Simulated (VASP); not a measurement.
# Al4Co: relaxation of cell and atoms with PBE

Al4Co:

```
Al Co
1.0
     2.87652   -3.40717    0.00000
     2.87652    3.40717    0.00000
    -1.06331    0.00000    4.34622
Al Co
4 1
Direct
  0.04004 0.46059 0.03013
  0.46059 0.04004 0.03013
  0.02926 0.02926 0.45623
  0.55010 0.55010 0.56431
  0.91880 0.91880 0.91921
```

* Program: VASP 6.6.1
* Task: relaxation of cell and atoms
* Functional: PBE
* Potentials or basis: VASP PAW PBE potentials, release 64 (Al, Co)
* Cutoff: 600 eV
* k mesh: 10 × 10 × 10
* Occupations: gaussian, width 0.1 eV
* Spin: no spin polarisation
* Dipole correction: no
* Further INCAR settings: ALGO = Fast; EDIFF = 1e-06; IBRION = 2; EDIFFG = -0.01; NSW = 100; ISIF = 3

| Item | Value |
| --- | --- |
| Relaxed volume | 17.04 Å³/atom |
| Relaxed cell | a = 4.463 Å, b = 4.463 Å, c = 4.470 Å, α = 99.08°, β = 99.08°, γ = 99.25° |
| Space group after relaxing (to 0.1 Å) | R3m (No. 160) |
| Energy gained by relaxing | 0.2 meV/atom |
| Ionic steps | 25 |
| Pressure after relaxing | -0.1 GPa |
| Largest force after relaxing | 0.007 eV/Å |
| Band gap on the k mesh | zero (an odd number of electrons rules out a gap without spin polarisation) |

Forces in eV/Å, atoms in the order of the input:
```
Al  -0.004  0.005  0.001
Al  -0.004 -0.005  0.001
Al   0.006  0.000 -0.001
Al   0.004  0.000 -0.006
Co  -0.002  0.000  0.006
```

The path:
| step | energy change (eV) | largest force (eV/Å) | pressure (GPa) | volume (Å³) |
| --- | --- | --- | --- | --- |
| 1 | 0.0000 | 0.0357 | 0.51 | 85.19 |
| 2 | 0.0012 | 0.0241 | -0.77 | 85.87 |
| 3 | 0.0000 | 0.0314 | -0.17 | 85.37 |
| 4 | 0.0000 | 0.0317 | -0.14 | 85.34 |
| 5 | 0.0000 | 0.0333 | -0.08 | 85.29 |
| 6 | -0.0002 | 0.0158 | -0.11 | 85.29 |
| 7 | -0.0004 | 0.0307 | -0.02 | 85.28 |
| 8 | -0.0005 | 0.0134 | 0.05 | 85.25 |
| 9 | -0.0005 | 0.0133 | -0.06 | 85.24 |
| 10 | -0.0006 | 0.0281 | -0.05 | 85.22 |
| 11 | -0.0006 | 0.0192 | 0.15 | 85.11 |
| 12 | -0.0006 | 0.0219 | 0.13 | 85.15 |
| 13 | -0.0007 | 0.0129 | -0.04 | 85.18 |
| 14 | -0.0007 | 0.0144 | 0.05 | 85.19 |
| 15 | -0.0007 | 0.0207 | 0.06 | 85.21 |
| 16 | -0.0007 | 0.0114 | 0.01 | 85.26 |
| 17 | -0.0007 | 0.0119 | -0.10 | 85.30 |
| 18 | -0.0007 | 0.0119 | -0.06 | 85.28 |
| 19 | -0.0007 | 0.0095 | -0.11 | 85.27 |
| 20 | -0.0007 | 0.0293 | -0.03 | 85.24 |
| 21 | -0.0008 | 0.0222 | 0.02 | 85.20 |
| 22 | -0.0008 | 0.0192 | 0.04 | 85.18 |
| 23 | -0.0008 | 0.0114 | 0.00 | 85.21 |
| 24 | -0.0008 | 0.0105 | -0.03 | 85.23 |
| 25 | -0.0008 | 0.0075 | -0.05 | 85.22 |

Final structure:
```
Al Co
1.0
     2.89077   -3.39984   -0.00688
     2.89077    3.39984   -0.00688
    -1.07896    0.00000    4.33807
Al Co
4 1
Direct
  0.03846 0.46063 0.03119
  0.46063 0.03846 0.03119
  0.02934 0.02934 0.45712
  0.55084 0.55084 0.56178
  0.91952 0.91952 0.91875
```

Levels at points of the mesh, in eV from the Fermi level:
```csv
k point,band 8,band 9,band 10,band 11,band 12,band 13
"(0.00, 0.00, 0.00)",-1.70,-1.43,-1.41,0.48,0.58,1.56
"(0.50, 0.00, 0.00)",-1.74,-1.22,-0.17,0.31,0.50,1.23
"(0.50, 0.50, 0.00)",-2.02,-1.49,-0.72,0.31,0.91,1.17
"(0.00, 0.00, 0.50)",-1.73,-1.20,-0.23,0.34,0.50,1.31
"(0.50, 0.00, 0.50)",-2.04,-1.48,-0.73,0.36,0.90,1.21
"(0.50, 0.50, 0.50)",-2.05,-2.03,-1.99,-0.69,-0.67,0.29
```

Run time: 29 min on 1 thread of Intel(R) Xeon(R) 6975P-C (Granite Rapids), on a shared host, peak memory 0.55 GiB.

Caveat: the run has no spin polarisation. Spin polarisation is off, so any magnetic state and its effect on volume and gap are missing.
